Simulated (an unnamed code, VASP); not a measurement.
TiAl: VASP beside the unnamed code

Contents of POSCAR:

```
TiAl
1.0
    2.8685970543      0.0000000000      0.0000000000
   -1.4342985271      2.4842779222      0.0000000000
    0.0000000000      0.0000000000      4.7265449162
Ti Al
1 1
Direct
    0.0000000000      0.0000000000      0.0000000000
    0.3333333333      0.6666666667      0.5000000000
```

Contents of INCAR.step1:

```
SYSTEM = TiAl
PREC = Accurate
ENCUT = 520
ISMEAR = 0
SIGMA = 0.15
LREAL = .FALSE.
LASPH = .TRUE.
NELM = 60
NBANDS = 14
GGA = PE
ALGO = Normal
EDIFF = 1E-4
LWAVE = .TRUE.
LCHARG = .FALSE.
```

File INCAR.step2:

```
SYSTEM = TiAl
PREC = Accurate
ENCUT = 520
EDIFF = 1E-7
ISMEAR = 0
SIGMA = 0.15
LREAL = .FALSE.
LASPH = .TRUE.
NELM = 60
ALGO = Normal
ISIF = 2
LWAVE = .FALSE.
LCHARG = .FALSE.
METAGGA = R2SCAN
LMIXTAU = .TRUE.
NBANDS = 14
ISTART = 1
```

File KPOINTS:

```
regular mesh
0
G
  24 24 14
  0 0 0
```

Input for the unnamed code:

```yaml
crystal:
  lattice:
    - [2.8685970543, 0.0, 0.0]
    - [-1.4342985271, 2.4842779222, 0.0]
    - [0.0, 0.0, 4.7265449162]
  atoms:
    - { symbol: Ti, position: [0.0, 0.0, 0.0] }
    - { symbol: Al, position: [0.3333333333, 0.6666666667, 0.5] }
basis:
  ecutwfc: 500
kpoints:
  mp_grid: { grid: [24, 24, 14] }
hamiltonian:
  xc: r2scan
scf:
  occupations: { method: gaussian, width: 0.15 }
output:
  forces: true
  stress: true
  eigenvalues: true
```

Change from the starting cell: strain +0.0200 x Voigt [0, 0, 1, 0, 0, 0], atoms carried along.

Alike in both runs: task single point; functional r2SCAN; k mesh 24 × 24 × 14; occupations gaussian, width 0.15 eV; no spin polarisation.

```csv
,VASP,unnamed code
version,VASP 6.6.1,unnamed code
potentials or method,"VASP PAW PBE potentials, release 64 (Ti_sv, Al)","scalar-relativistic, plane waves, PAW"
plane-wave cutoff (eV),520,500
valence electrons in the cell,15,15
```

|  | VASP | unnamed code | unnamed code less VASP |
| --- | --- | --- | --- |
| gap on the k mesh at the Fermi level (eV) | none | none | - |
| pressure (GPa) | -2.3 | -2.4 | -0.09 |
| traceless stress, the component that is largest in VASP (GPa) | -2.32 | -2.33 | -0.009 |

VASP's potentials were made for PBE, not for r2SCAN. A gap of «none» marks a metal or a gap that the smearing closes. With one functional, cell and mesh, what is left measures potentials, basis and numerics.

Run times:

|  | VASP | unnamed code |
| --- | --- | --- |
| wall time | not given | 73 s |
| run on | 1 core | 1 thread |
| processor | Intel Xeon 8259CL | Intel Xeon at 2.5 GHz (Skylake/Cascade Lake) |
| launch command | `mpirun -np 1 vasp_std > vasp.out` | `dft run input.yaml --threads 1 --pin off --max-ram 2560MiB --backend cpu --events-out ev --progress --plain --runs-dir out` |

Each time is that of a single run on a host shared with other jobs, which can slow it. A run may also have computed things that aren't shown. The unnamed code was a development build. These times show the scale of the cost.
